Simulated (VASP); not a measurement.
WS2, 6 atoms in the cell. Symmetry: P6_3/mmc, No. 194, hexagonal system. Conventional cell: a = 3.201 Å, b = 3.201 Å, c = 12.583 Å, α = 90.00°, β = 90.00°, γ = 120.00°. Within 3.3 Å of W (site symmetry -6m2) lie 6 S at 2.43 Å and 6 W at 3.20 Å. S (site symmetry 3m) has 3 W at 2.43 Å and 7 S at 3.15 to 3.20 Å within 3.3 Å. 

* Program: VASP 6.6.1
* Task: single point
* Functional: PBE
* Potentials or basis: VASP PAW PBE potentials, release 64 (W_sv, S)
* Cutoff: 520 eV
* k mesh: 10 × 10 × 3
* Occupations: fermi-dirac, width 0.05 eV
* Spin: no spin polarisation
* Dipole correction: no
* Further INCAR settings: ALGO = Normal; EDIFF = 1e-06; NBANDS = 35

Potentials or basis: VASP PAW PBE potentials, release 64 (W_sv, S).

The run is started by

```console
$ cat potpaw_PBE.64/W_sv/POTCAR potpaw_PBE.64/S/POTCAR > POTCAR
$ mpirun -np 1 vasp_std > vasp.out
```

Hardware: 1 thread of Intel(R) Xeon(R) Platinum 8259CL CPU @ 2.50GHz (Skylake/Cascade Lake), with other jobs on the host.

Estimate the wall time of this run.

Wall time 82 s on 1 thread of Intel(R) Xeon(R) Platinum 8259CL CPU @ 2.50GHz (Skylake/Cascade Lake) (shared host), peak memory 0.27 GiB. Counts: scf iterations 15, k points 28.
